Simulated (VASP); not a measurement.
Runs of VASP 6.6.1 on Al15N15O (a cell with a defect) (V_Al-O_N). The structure is that of space group Cm (No. 8), or close to it. The cells are those of the table. 

```tsv
level	potentials or basis	spin	fixed moment (μB)	smearing	gap on the mesh (eV)	pressure (GPa)	largest force (eV/Å)
LDA	VASP PAW LDA potentials, release 64 (Al, O, N)	off	-	fermi-dirac 0.01 eV	(a)	-7.0	(b)
PBE	VASP PAW PBE potentials, release 64 (Al, O, N)	off	-	gaussian 0.01 eV	2.56	0.1	0.26
PBE	VASP PAW PBE potentials, release 64 (Al, O, N)	collinear	2.0	gaussian 0.01 eV	-	0.4	0.35
r2SCAN	VASP PAW PBE potentials, release 64 (Al, O, N)	off	-	fermi-dirac 0.01 eV	2.91	-4.5	0.49
```

Alike in all rows: task single point; cell a = 6.260, b = 6.260, c = 10.035 Å, angles 90.0, 90.0, 120.0°, 31 atoms; k mesh 1 × 1 × 1, shifted; cutoff (eV) 520.

Question: Fill in the values left out.

Answer: (a) 2.46; (b) 0.52.

Caveats: all runs use coarse meshes; the total moment is fixed, so each spin has its own Fermi level (some runs); the PAW data sets were made with another functional, which shifts forces and pressure a little (some runs).

A k mesh can miss the band edges.

Wall-clock times with 31 atoms in the input: LDA single point, 3.5 min; PBE single point (2 runs), 3.5 to 9.9 min each; r2SCAN single point, 10 min. They ran on one MPI rank of Intel Xeon 6975P-C (Granite Rapids). Launch command: `mpirun -np 1 vasp_std > vasp.out`. Each time covers all that its run computed. The hosts were shared, so the times are rough.
